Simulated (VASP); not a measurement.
# InGa3P4 (P-4m2) in VASP: a series of runs, part 2 of 2

VASP 6.6.1.

## (3) Relaxation of cell and atoms, PBE

This run uses another cell than the first one, of 18.86 Å³/atom.

INCAR

```
PREC     = Accurate       # precision mode
ENCUT    = 600            # plane-wave cutoff, eV
EDIFF    = 1E-7           # SCF threshold, eV
ISMEAR   = -1             # smearing method
SIGMA    = 0.02           # smearing width, eV
LREAL    = F              # projectors in reciprocal space
LASPH    = T              # aspherical terms in the spheres
NELM     = 80             # most SCF steps
ALGO     = Normal         # electronic algorithm
ISIF     = 3              # what is computed and relaxed
LWAVE    = F              # write WAVECAR
LCHARG   = F              # write CHGCAR
GGA      = PE             # functional
IBRION   = 2              # ionic algorithm
NSW      = 80             # ionic steps
EDIFFG   = -0.005         # ionic threshold
```

KPOINTS

```
Automatic mesh
0
Gamma
  6 6 2
```

POSCAR

```
InGa3P4
1.0
    3.7642533622      0.0000000000      0.0000000000
    0.0000000000      3.7642533622      0.0000000000
    0.0000000000      0.0000000000     10.6469163141
Ga P In
3 4 1
Direct
    0.0000000000      0.0000000000      0.7500000000
    0.5000000000      0.5000000000      0.0000000000
    0.0000000000      0.0000000000      0.2500000000
    0.0000000000      0.5000000000      0.8750000000
    0.5000000000      0.0000000000      0.1250000000
    0.0000000000      0.5000000000      0.3750000000
    0.5000000000      0.0000000000      0.6250000000
    0.5000000000      0.5000000000      0.5000000000
```

Potentials or basis: VASP PAW PBE potentials, release 64 (Ga_d, P, In_d).

Command:

```bash
$ cat potpaw_PBE.64/Ga_d/POTCAR potpaw_PBE.64/P/POTCAR potpaw_PBE.64/In_d/POTCAR > POTCAR
$ mpirun -np 1 vasp_std > vasp.out
```

Run time: 28 min. Hardware: 1 thread of Intel Xeon 8481C, shared host; peak memory 0.38 GiB.

The run converged. Its results:

```
Free energy                           : -35.6198 eV
Relaxed volume                        : 22.18 Å³/atom
Relaxed cell                          : a = 3.967 Å, b = 3.967 Å, c = 11.275 Å, α = 90.00°, β = 90.00°, γ = 90.00°
Space group after relaxing (to 0.1 Å) : P-4m2 (No. 115)
Energy gained by relaxing             : 209.2 meV/atom
Ionic steps                           : 15
Pressure after relaxing               : 0.0 GPa
Band gap on the k mesh                : 1.11 eV
```

Forces in eV/Å, atoms in the order of the input:
```
Ga   0.000  0.000 -0.002
Ga   0.000  0.000  0.000
Ga   0.000  0.000  0.002
P    0.000  0.000 -0.002
P    0.000  0.000  0.002
P    0.000  0.000  0.000
P    0.000  0.000  0.000
In   0.000  0.000  0.000
```

Step by step:
```
step  energy change (eV)  largest force (eV/Å)  pressure (GPa)  volume (Å³)
   1              0.0000                2.6102           17.98       150.86
   2             -1.0231                0.5882           -6.73       201.96
   3             -1.5599                0.5795           -0.56       179.78
   4             -1.5598                0.6066           -0.34       179.17
   5             -1.6064                0.3837           -0.08       178.19
   6             -1.6478                0.3729            0.62       176.02
   7             -1.6676                0.1980           -0.33       178.27
   8             -1.6682                0.1627           -0.52       178.73
   9             -1.6733                0.0285            0.17       176.98
  10             -1.6736                0.0127            0.03       177.34
  11             -1.6737                0.0059           -0.01       177.45
  12             -1.6737                0.0057           -0.02       177.45
  13             -1.6737                0.0057            0.01       177.40
  14             -1.6737                0.0057            0.01       177.40
  15             -1.6737                0.0024            0.00       177.41
```

Final structure:
```xyz
8
Lattice="3.9669 0.0000 0.0000 0.0000 3.9669 0.0000 0.0000 0.0000 11.2745" Properties=species:S:1:pos:R:3 pbc="T T T"
Ga    0.0000    3.9669    8.5661
Ga    1.9834    1.9834    0.0000
Ga    0.0000    0.0000    2.7084
P     0.0000    1.9834    9.9213
P     1.9834    0.0000    1.3532
P     0.0000    1.9834    4.0492
P     1.9834    3.9669    7.2253
In    1.9834    1.9834    5.6373
```

Levels at points of the mesh, in eV from the valence-band top:
```tsv
k point	band 34	band 35	band 36	band 37	band 38	band 39
(0.00, 0.00, 0.00)	-0.11	0.00	0.00	1.11	1.62	1.71
(0.50, 0.00, 0.00)	-1.09	-1.07	-0.59	1.31	1.50	2.73
(0.50, 0.50, 0.00)	-2.51	-2.51	-2.40	1.69	1.69	1.81
(0.00, 0.00, 0.50)	-0.75	-0.42	-0.42	1.62	1.62	2.21
(0.50, 0.00, 0.50)	-1.30	-1.27	-0.60	2.18	2.23	2.30
(0.50, 0.50, 0.50)	-2.82	-2.81	-2.81	2.66	2.66	2.76
```

Caveat: the volume moved by over 15 % at a fixed basis, so the end points are rough; spin-orbit coupling is left out, which moves the levels of the heavy elements.

## (4) Relaxation of cell and atoms, r2SCAN

This run uses another cell than the first one, of 22.18 Å³/atom.

POSCAR

```
InGa3P4
1.0
    3.9670754872      0.0000000000      0.0000000000
    0.0000000000      3.9670754872      0.0000000000
    0.0000000000      0.0000000000     11.2753582678
Ga P In
3 4 1
Direct
    0.0000000000      0.0000000000      0.7597565196
    0.5000000000      0.5000000000      0.0000000000
    0.0000000000      0.0000000000      0.2402434804
    0.0000000000      0.5000000000      0.8799512549
    0.5000000000      0.0000000000      0.1200487451
    0.0000000000      0.5000000000      0.3591235570
    0.5000000000      0.0000000000      0.6408764430
    0.5000000000      0.5000000000      0.5000000000
```

INCAR.step1

```
PREC = Accurate ; ENCUT = 600
ISMEAR = -1 ; SIGMA = 0.02
LREAL = False ; LASPH = True
NELM = 100 ; GGA = PE
ALGO = Normal ; EDIFF = 1E-4
LWAVE = True ; LCHARG = False
```

INCAR.step2

```
PREC = Accurate ; ENCUT = 600
EDIFF = 1E-7 ; ISMEAR = -1
SIGMA = 0.02 ; LREAL = False
LASPH = True ; NELM = 100
ALGO = Normal ; ISIF = 3
LWAVE = False ; LCHARG = False
METAGGA = R2SCAN ; LMIXTAU = True
IBRION = 2 ; NSW = 80
EDIFFG = -0.005 ; ISTART = 1
```

KPOINTS

```
regular mesh
0
Gamma
  6 6 2
```

Command:

```bash
$ cat potpaw_PBE.64/Ga_d/POTCAR potpaw_PBE.64/P/POTCAR potpaw_PBE.64/In_d/POTCAR > POTCAR
$ cp INCAR.step1 INCAR
$ mpirun -np 1 vasp_std > vasp.out
$ cp INCAR.step2 INCAR
$ mpirun -np 1 vasp_std > vasp.out
```

It took 1.5 h on 1 thread of Oxide Virtual Turin-like, shared host; peak memory 0.41 GiB.

It converged, with:

| Item | Value |
| --- | --- |
| Free energy | -96.5157 eV |
| Relaxed volume | 21.53 Å³/atom |
| Relaxed cell | a = 3.926 Å, b = 3.926 Å, c = 11.173 Å, α = 90.00°, β = 90.00°, γ = 90.00° |
| Space group after relaxing (to 0.1 Å) | P-4m2 (No. 115) |
| Energy gained by relaxing | 4.9 meV/atom |
| Ionic steps | 11 |
| Pressure after relaxing | 0.0 GPa |
| Largest force after relaxing | 0.004 eV/Å |
| Band gap on the k mesh | 1.73 eV (least direct gap 1.77 eV) |

Forces in eV/Å, atoms in the order of the input:
```
Ga   0.000  0.000  0.000
Ga   0.000  0.000  0.000
Ga   0.000  0.000  0.000
P    0.000  0.000  0.004
P    0.000  0.000 -0.004
P    0.000  0.000 -0.003
P    0.000  0.000  0.003
In   0.000  0.000  0.000
```

The path:
```tsv
step	energy change (eV)	largest force (eV/Å)	pressure (GPa)	volume (Å³)
1	0.0000	0.0054	-2.29	177.45
2	-0.0276	0.0481	1.41	169.42
3	-0.0394	0.0325	0.05	172.15
4	-0.0394	0.0319	-0.02	172.26
5	-0.0395	0.0138	-0.02	172.25
6	-0.0395	0.0126	-0.02	172.25
7	-0.0395	0.0174	-0.02	172.24
8	-0.0395	0.0154	-0.02	172.25
9	-0.0396	0.0066	0.01	172.18
10	-0.0396	0.0067	0.02	172.17
11	-0.0396	0.0039	-0.01	172.22
```

Final structure:
```
Ga P In
1.0
     3.92604    0.00000    0.00000
     0.00000    3.92604    0.00000
     0.00000    0.00000   11.17302
Ga P In
3 4 1
Direct
  0.00000 0.00000 0.75994
  0.50000 0.50000 0.00000
  0.00000 0.00000 0.24006
  0.00000 0.50000 0.88003
  0.50000 0.00000 0.11997
  0.00000 0.50000 0.35883
  0.50000 0.00000 0.64117
  0.50000 0.50000 0.50000
```

Levels at points of the mesh, in eV from the valence-band top:
| k point | band 32 | band 33 | band 34 | band 35 | band 36 | band 37 | band 38 | band 39 | band 40 | band 41 |
| --- | --- | --- | --- | --- | --- | --- | --- | --- | --- | --- |
| (0.00, 0.00, 0.00) | -1.49 | -1.49 | -0.12 | 0.00 | 0.00 | 1.77 | 1.82 | 1.98 | 2.54 | 2.67 |
| (0.50, 0.00, 0.00) | -1.41 | -1.37 | -1.19 | -1.17 | -0.64 | 1.73 | 1.94 | 3.13 | 3.68 | 4.73 |
| (0.50, 0.50, 0.00) | -3.43 | -2.83 | -2.73 | -2.73 | -2.61 | 1.88 | 1.88 | 2.07 | 2.25 | 4.87 |
| (0.00, 0.00, 0.50) | -1.57 | -0.82 | -0.82 | -0.45 | -0.45 | 1.82 | 1.85 | 2.56 | 2.76 | 3.28 |
| (0.50, 0.00, 0.50) | -2.18 | -1.42 | -1.41 | -1.38 | -0.64 | 2.61 | 2.66 | 2.74 | 3.23 | 4.50 |
| (0.50, 0.50, 0.50) | -3.18 | -3.09 | -3.05 | -3.04 | -3.04 | 2.89 | 2.89 | 3.04 | 3.04 | 3.09 |

Caveat: the PAW data sets were made with another functional, which shifts forces and pressure a little; spin-orbit coupling is left out, which moves the levels of the heavy elements. A k mesh can miss the band edges.

## (5) Overview

| task | level | cell | cutoff (eV) | smearing | gap on the mesh (eV) | pressure (GPa) | relaxed volume (Å³/atom) |
| --- | --- | --- | --- | --- | --- | --- | --- |
| single point | r2SCAN | a = 3.927, b = 3.927, c = 11.177 Å, 8 atoms, atomic positions A | 520 | gaussian 0.01 eV | 1.73 | -0.2 | - |
| relaxation of cell and atoms | PBE | relaxed from a = 3.764, b = 3.764, c = 10.647 Å, 8 atoms, atomic positions B | 600 | fermi-dirac 0.02 eV | 1.11 | 0.0 | 22.18 |
| relaxation of cell and atoms | r2SCAN | relaxed from a = 3.967, b = 3.967, c = 11.275 Å, 8 atoms, atomic positions C | 600 | fermi-dirac 0.02 eV | 1.73 | 0.0 | 21.53 |

Alike in all rows: potentials or basis VASP PAW PBE potentials, release 64 (Ga_d, P, In_d); no spin polarisation; k mesh 6 × 6 × 2.

Caveats: spin-orbit coupling is left out, which moves the levels of the heavy elements; the PAW data sets were made with another functional, which shifts forces and pressure a little (at least some runs); the volume moved by over 15 % at a fixed basis, so the end points are rough (at least some runs).

Absolute energies hang on the potentials; compare differences alone.
